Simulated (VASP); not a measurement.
# ScAgC4N4 (P-43m) in VASP: single point with PBE

Aim: the single point of ScAgC4N4 with PBE.

Program: VASP 6.6.1. These are calculated values, not measurements. Logs are shortened: lines on timing, memory, paths and dates and some standing lists are left out, and cuts for length are marked.

## (1) The cell of the first run

It takes space group P-43m (No. 215, cubic). The conventional cell has a = 6.252 Å, b = 6.252 Å, c = 6.252 Å, α = 90.00°, β = 90.00°, γ = 90.00°. Sc (site symmetry -43m) has 4 N at 2.08 Å within 2.8 Å. Within 2.9 Å of Ag (site symmetry -43m) lie 4 C at 2.16 Å. Within 1.6 Å of C (site symmetry 3m) lie 1 N at 1.18 Å. Within 1.6 Å of N (site symmetry 3m) lie 1 C at 1.18 Å.

## (2) Single point, PBE

Input file INCAR:

```
PREC = Accurate
ENCUT = 700
EDIFF = 1E-6
ISMEAR = 0
SIGMA = 0.02
LREAL = F
LASPH = T
NELM = 120
ALGO = Normal
ISIF = 2
LWAVE = F
LCHARG = F
GGA = PE
NBANDS = 44
GGA_COMPAT = F
```

Input file KPOINTS:

```
regular mesh
0
Gamma
  4 4 4
```

Input file POSCAR:

```
ScAgC4N4
1.0
    6.2524666660      0.0000000000      0.0000000000
    0.0000000000      6.2524666660      0.0000000000
    0.0000000000      0.0000000000      6.2524666660
Sc Ag C N
1 1 4 4
Direct
    0.5000000000      0.5000000000      0.5000000000
    0.0000000000      0.0000000000      0.0000000000
    0.1993639702      0.1993639702      0.1993639702
    0.1993639702      0.8006360298      0.8006360298
    0.8006360298      0.1993639702      0.8006360298
    0.8006360298      0.8006360298      0.1993639702
    0.3081362796      0.3081362796      0.3081362796
    0.3081362796      0.6918637204      0.6918637204
    0.6918637204      0.3081362796      0.6918637204
    0.6918637204      0.6918637204      0.3081362796
```

Potentials or basis: VASP PAW PBE potentials, release 64 (Sc_sv, Ag_sv_GW, C, N).

Started as:

```console
$ cat potpaw_PBE.64/Sc_sv/POTCAR potpaw_PBE.64/Ag_sv_GW/POTCAR potpaw_PBE.64/C/POTCAR potpaw_PBE.64/N/POTCAR > POTCAR
$ mpirun -np 1 vasp_std > vasp.out
```

OUTCAR:

```text
PREC = Accurate
   ENCUT = 700
   EDIFF = 1E-6
   ISMEAR = 0
   LREAL = F
   LASPH = T
   NELM = 120
   ISIF = 2
   GGA = PE

 ion  position               nearest neighbor table
   1  0.500  0.500  0.500-   7 2.08   8 2.08   9 2.08  10 2.08
   2  0.000  0.000  0.000-   3 2.16   4 2.16   5 2.16   6 2.16
   3  0.199  0.199  0.199-   7 1.18   2 2.16
   4  0.199  0.801  0.801-   8 1.18   2 2.16
   5  0.801  0.199  0.801-   9 1.18   2 2.16
   6  0.801  0.801  0.199-  10 1.18   2 2.16
   7  0.308  0.308  0.308-   3 1.18   1 2.08
   8  0.308  0.692  0.692-   4 1.18   1 2.08
   9  0.692  0.308  0.692-   5 1.18   1 2.08
  10  0.692  0.692  0.308-   6 1.18   1 2.08

  LATTYP: Found a simple cubic cell.
 ALAT       =     6.2524666660

  Lattice vectors:

 A1 = (   6.2524666660,   0.0000000000,   0.0000000000)
 A2 = (   0.0000000000,   6.2524666660,   0.0000000000)
 A3 = (   0.0000000000,   0.0000000000,   6.2524666660)

Analysis of symmetry for initial positions (statically):
=====================================================================
 Subroutine PRICEL returns:
 Original cell was already a primitive cell.

 Routine SETGRP: Setting up the symmetry group for a
 simple cubic supercell.

 Subroutine GETGRP returns: Found 24 space group operations
 (whereof 24 operations were pure point group operations)
 out of a pool of 48 trial point group operations.

The static configuration has the point symmetry T_d .

Analysis of symmetry for dynamics (positions and initial velocities):
=====================================================================
 Subroutine PRICEL returns:
 Original cell was already a primitive cell.

 Routine SETGRP: Setting up the symmetry group for a
 simple cubic supercell.

 Subroutine GETGRP returns: Found 24 space group operations
 (whereof 24 operations were pure point group operations)
 out of a pool of 48 trial point group operations.

The dynamic configuration has the point symmetry T_d .

 Subroutine INISYM returns: Found 24 space group operations
 (whereof 24 operations are pure point group operations),
 and found     1 'primitive' translations

----------------------------------------------------------------------------------------

                                     Primitive cell

  volume of cell :     244.4298

  direct lattice vectors                    reciprocal lattice vectors
     6.252466666  0.000000000  0.000000000     0.159936878  0.000000000  0.000000000
     0.000000000  6.252466666  0.000000000     0.000000000  0.159936878  0.000000000
     0.000000000  0.000000000  6.252466666     0.000000000  0.000000000  0.159936878

  length of vectors
     6.252466666  6.252466666  6.252466666     0.159936878  0.159936878  0.159936878

  position of ions in fractional coordinates (direct lattice)
     0.500000000  0.500000000  0.500000000
     0.000000000  0.000000000  0.000000000
     0.199363970  0.199363970  0.199363970
     0.199363970  0.800636030  0.800636030
     0.800636030  0.199363970  0.800636030
     0.800636030  0.800636030  0.199363970
     0.308136280  0.308136280  0.308136280
     0.308136280  0.691863720  0.691863720
     0.691863720  0.308136280  0.691863720
     0.691863720  0.691863720  0.308136280

  ion indices of the primitive-cell ions
   primitive index   ion index
                 1           1
                 2           2
                 3           3
                 4           4
                 5           5
                 6           6
                 7           7
                 8           8
                 9           9
                10          10

----------------------------------------------------------------------------------------

 KPOINTS: regular mesh

Automatic generation of k-mesh.
 Grid dimensions read from file:
 generate k-points for:    4    4    4

 Generating k-lattice:

  Cartesian coordinates                     Fractional coordinates (reciprocal lattice)
     0.039984220  0.000000000  0.000000000     0.250000000  0.000000000  0.000000000
     0.000000000  0.039984220  0.000000000     0.000000000  0.250000000  0.000000000
     0.000000000  0.000000000  0.039984220     0.000000000  0.000000000  0.250000000

  Length of vectors
     0.039984220  0.039984220  0.039984220

  Shift w.r.t. Gamma in fractional coordinates (k-lattice)
     0.000000000  0.000000000  0.000000000

 Subroutine IBZKPT returns following result:
 ===========================================

 Found     10 irreducible k-points:

 Following reciprocal coordinates:
            Coordinates               Weight
  0.000000  0.000000  0.000000      1.000000
  0.250000  0.000000  0.000000      6.000000
  0.500000  0.000000  0.000000      3.000000
  0.250000  0.250000  0.000000     12.000000
  0.500000  0.250000  0.000000     12.000000
  0.500000  0.500000  0.000000      3.000000
  0.250000  0.250000  0.250000      8.000000
  0.500000  0.250000  0.250000     12.000000
  0.500000  0.500000  0.250000      6.000000
  0.500000  0.500000  0.500000      1.000000
   k-points           NKPTS =     10   k-points in BZ     NKDIM =     10   number of bands    NBANDS=     44
   number of dos      NEDOS =    301   number of ions     NIONS =     10
   total plane-waves  NPLWV = 157464
   dimension x,y,z NGX =    54 NGY =   54 NGZ =   54
   dimension x,y,z NGXF=   108 NGYF=  108 NGZF=  108
   ions per type =               1   1   4   4
   NGX,Y,Z   is equivalent  to a cutoff of  14.36, 14.36, 14.36 a.u.
   NGXF,Y,Z  is equivalent  to a cutoff of  28.72, 28.72, 28.72 a.u.
 SYSTEM =  unknown system
   PREC   = accura    normal or accurate (medium, high low for compatibility)
   ISTART =      0    job   : 0-new  1-cont  2-samecut
   ICHARG =      2    charge: 1-file 2-atom 10-const
   ISPIN  =      1    spin polarized calculation?
   LNONCOLLINEAR =      F non collinear calculations
   LSORBIT =      F    spin-orbit coupling
   LASPH  =      T    aspherical Exc in radial PAW
   ENCUT  =  700.0 eV  51.45 Ry    7.17 a.u.  13.49 13.49 13.49*2*pi/ulx,y,z
   NELM   =    120;   NELMIN=  2; NELMDL= -5     # of ELM steps
   EDIFF  = 0.1E-05   stopping-criterion for ELM
   LREAL  =      F    real-space projection
   EDIFFG = 0.1E-04   stopping-criterion for IOM
   NSW    =      0    number of steps for IOM
   IBRION =     -1    ionic relax: 0-MD 1-quasi-New 2-CG
   NFREE  =      0    steps in history (QN), initial steepest desc. (CG)
   ISIF   =      2    stress and relaxation
   ISYM   =      2    0-nonsym 1-usesym 2-fastsym
   POTIM  = 0.5000    time-step for ionic-motion
   TEBEG  =    0.0;   TEEND  =   0.0 temperature during run
   PSTRESS=    0.0 pullay stress
   NELECT =      66.0000    total number of electrons
   NUPDOWN=      -1.0000    fix difference up-down
   EMIN   =  10.00;   EMAX   =-10.00  energy-range for DOS
   EFERMI =   0.00;   METHOD = LEGACY
   ISMEAR =     0;   SIGMA  =   0.02  broadening in eV -4-tet -1-fermi 0-gaus
   EFERMI_NEDOS =   21; number of points for ismear=-14 and -15
   IALGO  =     38    algorithm
   IMIX   =      4    mixing-type and parameters
     AMIX     =   0.40;   BMIX     =  1.00
     AMIX_MAG =   1.60;   BMIX_MAG =  1.00
  volume/ion in A,a.u.               =      24.44       164.95
  Fermi-wavevector in a.u.,A,eV,Ry     =   1.058128  1.999571 15.233549  1.119634
  Thomas-Fermi vector in A             =   2.193426
   LORBIT       =      0    0 simple, 1 ext, 2 COOP (PROOUT), +10 PAW based schemes
   GGA     = PE    functional components
   LHFCALC =     F    Hartree Fock is set to
   AEXX    =    0.0000 exact exchange contribution
   IVDW    =     0    specifies the selected vdW correction
   LEPSILON=     F    determine dielectric tensor
   LRPA    =     F    only Hartree local field effects (RPA)
 non-spin polarized calculation
 Gauss-broadening in eV      SIGMA  =   0.02
  energy-cutoff  :      700.00
  volume of cell :      244.43
 maximum number of plane-waves:     10315
 NGX is ok and might be reduce to    54

 number of electron      65.9999993 magnetization

 Free energy of the ion-electron system (eV)
  ---------------------------------------------------
  ext. energy  EPLUGINS =         0.00000000
  ---------------------------------------------------
  free energy    TOTEN  =       -76.20924293 eV

  energy without entropy =      -76.20924293  energy(sigma->0) =      -76.20924293

 E-fermi :  -2.1663     XC(G=0):  -6.6776

 val. band max:       -2.3238494967   @ k =   0.5000   0.5000   0.5000
 cond. band min:       0.3933097609   @ k =   0.5000   0.0000   0.0000
 fundamental gap:      2.7171592576
 Fermi energy:        -2.1663375599

 k-point     1 :       0.0000    0.0000    0.0000
  band No.  band energies     occupation
      1     -92.0836      2.00000
      2     -55.5380      2.00000
      3     -55.5380      2.00000
      4     -55.5380      2.00000
      5     -51.4791      2.00000
      6     -30.1249      2.00000
[... 36 lines left out ...]
     43       3.8106      0.00000
     44       3.9136      0.00000

 k-point     2 :       0.2500    0.0000    0.0000
  band No.  band energies     occupation
      1     -92.0836      2.00000
      2     -55.5380      2.00000
      3     -55.5380      2.00000
      4     -55.5380      2.00000
      5     -51.4791      2.00000
      6     -30.1250      2.00000
[... 36 lines left out ...]
     43       3.9820      0.00000
     44       3.9961      0.00000

 k-point     3 :       0.5000    0.0000    0.0000
  band No.  band energies     occupation
      1     -92.0836      2.00000
      2     -55.5380      2.00000
      3     -55.5380      2.00000
      4     -55.5380      2.00000
      5     -51.4791      2.00000
      6     -30.1250      2.00000
[... 318 lines left out ...]
     43       3.9829      0.00000
     44       4.0491      0.00000

 k-point    10 :       0.5000    0.5000    0.5000
  band No.  band energies     occupation
      1     -92.0836      2.00000
      2     -55.5380      2.00000
      3     -55.5380      2.00000
      4     -55.5380      2.00000
      5     -51.4791      2.00000
      6     -30.1250      2.00000
[... 36 lines left out ...]
     43       3.6826      0.00000
     44       3.6836      0.00000

------------------------ aborting loop because EDIFF is reached ----------------------------------------

  FORCE on cell =-STRESS in cart. coord.  units (eV):
  Direction    XX          YY          ZZ          XY          YZ          ZX
  --------------------------------------------------------------------------------------
  -------------------------------------------------------------------------------------
  Total        0.4521690      0.4521690      0.4521690     -0.0000000      0.0000000     -0.0000000
  in kB        2.9638568      2.9638568      2.9638568     -0.0000000      0.0000000     -0.0000000
  external PRESSURE =       2.9638568 kB  Pullay stress =       0.0000000 kB

 VOLUME and BASIS-vectors are now :
 -----------------------------------------------------------------------------
  energy-cutoff  :      700.00
  volume of cell :      244.43
      direct lattice vectors                 reciprocal lattice vectors
     6.252466666  0.000000000  0.000000000     0.159936878  0.000000000  0.000000000
     0.000000000  6.252466666  0.000000000     0.000000000  0.159936878  0.000000000
     0.000000000  0.000000000  6.252466666     0.000000000  0.000000000  0.159936878

 POSITION                                       TOTAL-FORCE (eV/Angst)
 -----------------------------------------------------------------------------------
      3.12623      3.12623      3.12623        -0.000000     -0.000000      0.000000
      0.00000      0.00000      0.00000        -0.000000     -0.000000      0.000000
      1.24652      1.24652      1.24652        -0.196938     -0.196938     -0.196938
      1.24652      5.00595      5.00595        -0.196938      0.196938      0.196938
      5.00595      1.24652      5.00595         0.196938     -0.196938      0.196938
      5.00595      5.00595      1.24652         0.196938      0.196938     -0.196938
      1.92661      1.92661      1.92661         0.164849      0.164849      0.164849
      1.92661      4.32585      4.32585         0.164849     -0.164849     -0.164849
      4.32585      1.92661      4.32585        -0.164849      0.164849     -0.164849
      4.32585      4.32585      1.92661        -0.164849     -0.164849      0.164849
 -----------------------------------------------------------------------------------
    total drift:                               -0.000000     -0.000000      0.000000

  FREE ENERGIE OF THE ION-ELECTRON SYSTEM (eV)
  ---------------------------------------------------
  free  energy   TOTEN  =       -76.2092429267 eV

  energy  without entropy=      -76.2092429267  energy(sigma->0) =      -76.20924293
```

Run time: 4.2 min. Hardware: 1 thread of AMD EPYC 7R43 (Zen 3), shared host; peak memory 0.48 GiB.

What came out:

* Free energy: -76.2092 eV
* Pressure: 0.3 GPa
* Largest force: 0.341 eV/Å
* Band gap on the k mesh: 2.72 eV (least direct gap 2.73 eV)

Forces on the atoms (eV/Å):
```
Sc   0.000  0.000  0.000
Ag   0.000  0.000  0.000
C   -0.197 -0.197 -0.197
C   -0.197  0.197  0.197
C    0.197 -0.197  0.197
C    0.197  0.197 -0.197
N    0.165  0.165  0.165
N    0.165 -0.165 -0.165
N   -0.165  0.165 -0.165
N   -0.165 -0.165  0.165
```

A k mesh can miss the band edges.
